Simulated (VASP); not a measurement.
# GaAs in VASP: notebook

Runs on GaAs. Level: PBE. Tasks: single point.

All numbers are computed with VASP 6.6.1; they aren't measurements. Logs are shortened: lines on timing, memory, paths and dates and some standing lists are left out, and cuts for length are marked.

**1. The cell of the first run**

The cell holds a slab with vacuum, 2 atoms: a = 3.792 Å, b = 3.792 Å, c = 28.000 Å, α = 90.00°, β = 90.00°, γ = 120.00°.

**2. Single point, PBE**

Contents of INCAR:

```
SYSTEM = GaAs
ALGO = Normal
DIPOL = 0.5 0.5 0.500
EDIFF = 1E-6
ENCUT = 400
GGA = PE
GGA_COMPAT = .False.
IDIPOL = 3
ISIF = 2
ISMEAR = 0
LASPH = .True.
LCHARG = .False.
LDIPOL = .True.
LREAL = .False.
LWAVE = .False.
NBANDS = 16
NELM = 120
NELMDL = -8
PREC = Accurate
SIGMA = 0.02
```

Contents of KPOINTS:

```
k-points
0
Gamma
  9 9 1
  0 0 0
```

Contents of POSCAR:

```
GaAs
1.0
    3.7920000000      0.0000000000      0.0000000000
   -1.8960000000      3.2839683312      0.0000000000
    0.0000000000      0.0000000000     28.0000000000
Ga As
1 1
Direct
    0.3333333333      0.6666666667      0.5000000000
    0.6666666667      0.3333333333      0.5000000000
```

Potentials or basis: VASP PAW PBE potentials, release 64 (Ga_d, As).

Command:

```sh
> cat potpaw_PBE.64/Ga_d/POTCAR potpaw_PBE.64/As/POTCAR > POTCAR
> mpirun -np 1 vasp_std > vasp.out
```

OUTCAR:

```text
SYSTEM = GaAs
   EDIFF = 1E-6
   ENCUT = 400
   GGA = PE
   ISIF = 2
   ISMEAR = 0
   LASPH = .True.
   LREAL = .False.
   NELM = 120
   NELMDL = -8
   PREC = Accurate

 ion  position               nearest neighbor table
   1  0.333  0.667  0.500-   2 2.19   2 2.19   2 2.19
   2  0.667  0.333  0.500-   1 2.19   1 2.19   1 2.19

  LATTYP: Found a hexagonal cell.
 ALAT       =     3.7920000000
 C/A-ratio  =     7.3839662447

  Lattice vectors:

 A1 = (   3.7920000000,   0.0000000000,   0.0000000000)
 A2 = (  -1.8960000000,   3.2839683312,   0.0000000000)
 A3 = (   0.0000000000,   0.0000000000,  28.0000000000)

Analysis of symmetry for initial positions (statically):
=====================================================================
 Subroutine PRICEL returns:
 Original cell was already a primitive cell.

 Routine SETGRP: Setting up the symmetry group for a
 hexagonal supercell.

 Subroutine GETGRP returns: Found 12 space group operations
 (whereof 12 operations were pure point group operations)
 out of a pool of 24 trial point group operations.

The static configuration has the point symmetry D_3h.

Analysis of symmetry for dynamics (positions and initial velocities):
=====================================================================
 Subroutine PRICEL returns:
 Original cell was already a primitive cell.

 Routine SETGRP: Setting up the symmetry group for a
 hexagonal supercell.

 Subroutine GETGRP returns: Found 12 space group operations
 (whereof 12 operations were pure point group operations)
 out of a pool of 24 trial point group operations.

The dynamic configuration has the point symmetry D_3h.

 Subroutine INISYM returns: Found 12 space group operations
 (whereof 12 operations are pure point group operations),
 and found     1 'primitive' translations

----------------------------------------------------------------------------------------

                                     Primitive cell

  volume of cell :     348.6786

  direct lattice vectors                    reciprocal lattice vectors
     3.792000000  0.000000000  0.000000000     0.263713080  0.152254818  0.000000000
    -1.896000000  3.283968331  0.000000000     0.000000000  0.304509636  0.000000000
     0.000000000  0.000000000 28.000000000     0.000000000  0.000000000  0.035714286

  length of vectors
     3.792000000  3.792000000 28.000000000     0.304509636  0.304509636  0.035714286

  position of ions in fractional coordinates (direct lattice)
     0.333333333  0.666666667  0.500000000
     0.666666667  0.333333333  0.500000000
[... 70 lines left out ...]
   ISIF   =      2    stress and relaxation
   ISYM   =      2    0-nonsym 1-usesym 2-fastsym
   POTIM  = 0.5000    time-step for ionic-motion
   TEBEG  =    0.0;   TEEND  =   0.0 temperature during run
   PSTRESS=    0.0 pullay stress
   NELECT =      18.0000    total number of electrons
   NUPDOWN=      -1.0000    fix difference up-down
   EMIN   =  10.00;   EMAX   =-10.00  energy-range for DOS
   EFERMI =   0.00;   METHOD = LEGACY
   ISMEAR =     0;   SIGMA  =   0.02  broadening in eV -4-tet -1-fermi 0-gaus
   EFERMI_NEDOS =   21; number of points for ismear=-14 and -15
   IALGO  =     38    algorithm
   IMIX   =      4    mixing-type and parameters
     AMIX     =   0.40;   BMIX     =  1.00
     AMIX_MAG =   1.60;   BMIX_MAG =  1.00
  volume/ion in A,a.u.               =     174.34      1176.50
  Fermi-wavevector in a.u.,A,eV,Ry     =   0.609570  1.151921  5.055600  0.371576
  Thomas-Fermi vector in A             =   1.664814
   LORBIT       =      0    0 simple, 1 ext, 2 COOP (PROOUT), +10 PAW based schemes
   GGA     = PE    functional components
   LHFCALC =     F    Hartree Fock is set to
   AEXX    =    0.0000 exact exchange contribution
   IVDW    =     0    specifies the selected vdW correction
   LEPSILON=     F    determine dielectric tensor
   LRPA    =     F    only Hartree local field effects (RPA)
 non-spin polarized calculation
 Gauss-broadening in eV      SIGMA  =   0.02
  energy-cutoff  :      400.00
  volume of cell :      348.68
 maximum number of plane-waves:      6355
 NGX is ok and might be reduce to    28
   NGX = 13   NGY = 13   NGZ = 91

 number of electron      18.0000015 magnetization

 dipolmoment           0.000000      0.000000      0.000000 electrons x Angstroem

 Free energy of the ion-electron system (eV)
  ---------------------------------------------------
  ext. energy  EPLUGINS =         0.00000000
  ---------------------------------------------------
  free energy    TOTEN  =        -6.80363082 eV

  energy without entropy =       -6.80363082  energy(sigma->0) =       -6.80363082

 E-fermi :  -3.8957     XC(G=0):  -1.6246

 val. band max:       -3.9873525242   @ k =   0.3333   0.3333   0.0000
 cond. band min:      -2.0694922273   @ k =   0.0000   0.0000   0.0000
 fundamental gap:      1.9178602970
 Fermi energy:        -3.8956660425

 k-point     1 :       0.0000    0.0000    0.0000
  band No.  band energies     occupation
      1     -19.1644      2.00000
      2     -19.0015      2.00000
      3     -19.0015      2.00000
      4     -18.8257      2.00000
      5     -18.8257      2.00000
      6     -16.2787      2.00000
[... 205 lines left out ...]
      3     -18.9038      2.00000
      4     -18.8535      2.00000
      5     -18.8378      2.00000
      6     -14.0660      2.00000
[... 8 lines left out ...]
     15       4.7078      0.00000
     16       4.8210      0.00000

------------------------ aborting loop because EDIFF is reached ----------------------------------------

 vacuum level on the upper side and lower side of the slab       (xc-potential included)        -0.007        -0.007

  FORCE on cell =-STRESS in cart. coord.  units (eV):
  Direction    XX          YY          ZZ          XY          YZ          ZX
  --------------------------------------------------------------------------------------
  -------------------------------------------------------------------------------------
  Total        7.7106585      7.7106585     -0.0579543      0.0000000      0.0000000     -0.0000000
  in kB       35.4304551     35.4304551     -0.2663000      0.0000000      0.0000000     -0.0000000
  external PRESSURE =      23.5315367 kB  Pullay stress =       0.0000000 kB

 VOLUME and BASIS-vectors are now :
 -----------------------------------------------------------------------------
  energy-cutoff  :      400.00
  volume of cell :      348.68
      direct lattice vectors                 reciprocal lattice vectors
     3.792000000  0.000000000  0.000000000     0.263713080  0.152254818  0.000000000
    -1.896000000  3.283968331  0.000000000     0.000000000  0.304509636  0.000000000
     0.000000000  0.000000000 28.000000000     0.000000000  0.000000000  0.035714286

 POSITION                                       TOTAL-FORCE (eV/Angst)
 -----------------------------------------------------------------------------------
     -0.00000      2.18931     14.00000         0.000000      0.000000      0.000000
      1.89600      1.09466     14.00000        -0.000000      0.000000      0.000000
 -----------------------------------------------------------------------------------
    total drift:                                0.000009     -0.000005     -0.000000

  FREE ENERGIE OF THE ION-ELECTRON SYSTEM (eV)
  ---------------------------------------------------
  free  energy   TOTEN  =        -6.8036308234 eV

  energy  without entropy=       -6.8036308234  energy(sigma->0) =       -6.80363082

 vacuum level on the upper side and lower side of the slab         1.098         1.098
```

Run time: 98 s. Hardware: 1 thread of Intel Xeon 8481C, shared host; peak memory 0.37 GiB.

What came out:

| Item | Value |
| --- | --- |
| Free energy | -6.8036 eV |
| Band gap on the k mesh | 1.92 eV (least direct gap 2.19 eV) |

Levels at points of the mesh, in eV from the valence-band top:
```csv
k point,band 6,band 7,band 8,band 9,band 10,band 11,band 12,band 13
"(0.00, 0.00, 0.00)",-12.29,-2.71,-0.53,-0.53,1.92,3.98,4.82,5.10
```

**3. Single point, PBE**

This run uses another cell than the first one.

Contents of INCAR:

```
PREC     = Accurate       # precision mode
ENCUT    = 400            # plane-wave cutoff, eV
EDIFF    = 1E-6           # SCF threshold, eV
ISMEAR   = 0              # smearing method
SIGMA    = 0.02           # smearing width, eV
LREAL    = False          # projectors in reciprocal space
LASPH    = True           # aspherical terms in the spheres
NELM     = 120            # most SCF steps
ALGO     = Normal         # electronic algorithm
ISIF     = 2              # what is computed and relaxed
LWAVE    = False          # write WAVECAR
LCHARG   = False          # write CHGCAR
LDIPOL   = True         
IDIPOL   = 3            
DIPOL    = 0.5 0.5 0.500
GGA      = PE             # functional
NBANDS   = 16             # bands
GGA_COMPAT= False        
NELMDL   = -8
```

Contents of KPOINTS:

```
Automatic mesh
0
Gamma
  9 9 1
```

Contents of POSCAR:

```
GaAs
1.0
    4.1830000000      0.0000000000      0.0000000000
   -2.0915000000      3.6225842640      0.0000000000
    0.0000000000      0.0000000000     28.0000000000
Ga As
1 1
Direct
    0.3333333333      0.6666666667      0.5000000000
    0.6666666667      0.3333333333      0.5000000000
```

Potentials or basis: VASP PAW PBE potentials, release 64 (Ga_d, As).

Command:

```sh
> cat potpaw_PBE.64/Ga_d/POTCAR potpaw_PBE.64/As/POTCAR > POTCAR
> mpirun -np 1 vasp_std > vasp.out
```

Run time: 99 s. Hardware: 1 thread of Intel Xeon 8481C, shared host; peak memory 0.4 GiB.

It converged, with:

```
Free energy            : -7.3208 eV
Band gap on the k mesh : zero (bands 9 and 10 overlap by 0.62 eV)
```

Levels at points of the mesh, in eV from the Fermi level:
```csv
k point,band 5,band 6,band 7,band 8,band 9,band 10,band 11,band 12,band 13,band 14
"(0.00, 0.00, 0.00)",-14.92,-11.32,-1.90,-0.96,-0.96,-0.62,4.10,4.27,4.27,4.84
```

The gap in the log of VASP goes by the Fermi energy; the results here count the filled bands.